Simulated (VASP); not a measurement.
## Ga2O3: single point with r2SCAN

Crystal: Ga2O3.

```
Ga O
1.0
     0.00000    3.03906    0.00000
    -6.12784    1.51953   -0.00253
    -2.77718    0.00000   12.27995
Ga O
8 12
Direct
  0.07399 0.85201 0.82432
  0.08320 0.83360 0.36504
  0.89838 0.20324 0.55354
  0.90759 0.18482 0.09425
  0.64662 0.70675 0.60372
  0.65583 0.68834 0.14444
  0.32575 0.34850 0.77414
  0.33496 0.33008 0.31485
  0.15400 0.69200 0.50942
  0.16321 0.67358 0.05013
  0.81837 0.36325 0.86844
  0.82758 0.34484 0.40915
  0.15894 0.68211 0.71811
  0.16815 0.66369 0.25882
  0.81343 0.37314 0.65975
  0.82264 0.35472 0.20047
  0.48472 0.03057 0.57697
  0.49393 0.01215 0.11769
  0.48766 0.02469 0.80089
  0.49687 0.00627 0.34160
```

This cell differs from its parent crystal: the distance across one plane changed.

```
Program                : VASP 6.6.1
Task                   : single point
Functional             : r2SCAN
Potentials or basis    : VASP PAW PBE potentials, release 64 (Ga_d, O)
Cutoff                 : 520 eV
k mesh                 : 8 × 4 × 2
Occupations            : gaussian, width 0.05 eV
Spin                   : no spin polarisation
Dipole correction      : no
Further INCAR settings : LREAL = Auto; ALGO = Normal; EDIFF = 1e-07; NBANDS = 104; ISYM = 0
```

```
Pressure               : -2.4 GPa
Largest force          : 2.031 eV/Å
Band gap on the k mesh : 1.21 eV (least direct gap 1.29 eV)
```

Forces in eV/Å, atoms in the order of the input:
```
Ga   0.226  0.017  0.675
Ga   0.152 -0.007  0.028
Ga  -0.145 -0.013  0.001
Ga  -0.263  0.005 -0.659
Ga   0.131  0.003  0.036
Ga   0.789 -0.003 -1.871
Ga  -0.796  0.006  1.835
Ga  -0.095 -0.008 -0.039
O    0.023 -0.002  0.108
O   -0.180  0.003 -0.650
O    0.175  0.000  0.653
O   -0.025  0.000 -0.113
O   -0.586 -0.002 -0.019
O   -0.159  0.002  0.377
O    0.161  0.001 -0.382
O    0.589 -0.003  0.021
O    0.097 -0.002  0.071
O   -1.346  0.001 -0.894
O    1.339 -0.001  0.892
O   -0.086  0.003 -0.071
```

Stress tensor (GPa, compression positive):
```
 0.56  0.00 -0.35
 0.00 -0.44  0.00
-0.35  0.00 -7.46
```

Levels at points of the mesh, in eV from the valence-band top:
```tsv
k point	band 86	band 87	band 88	band 89	band 90	band 91
(0.00, 0.00, 0.00)	-0.15	-0.11	-0.07	1.21	2.50	3.84
(0.50, 0.00, 0.00)	-0.59	-0.10	-0.07	3.67	3.70	5.67
(0.00, 0.50, 0.00)	-0.18	-0.14	-0.12	2.69	2.77	4.71
(0.50, 0.50, 0.00)	-0.59	-0.10	-0.07	3.67	3.70	5.67
(0.00, 0.00, 0.50)	-0.16	-0.10	-0.06	1.71	2.29	3.53
(0.50, 0.00, 0.50)	-0.61	-0.10	-0.07	3.74	3.74	5.82
(0.00, 0.50, 0.50)	-0.19	-0.15	-0.12	2.73	2.77	4.73
(0.50, 0.50, 0.50)	-0.61	-0.10	-0.07	3.74	3.74	5.82
```

Wall time 26 min on 4 MPI ranks on Oxide Virtual Turin-like Processor, with other jobs on the host, peak memory 0.67 GiB a rank.

Caveat: the cell differs from its parent crystal (the distance across one plane changed); the stress differs along the axes, from -7 to 1 GPa; the PAW data sets were made with another functional, which shifts forces and pressure a little. A k mesh can miss the band edges.
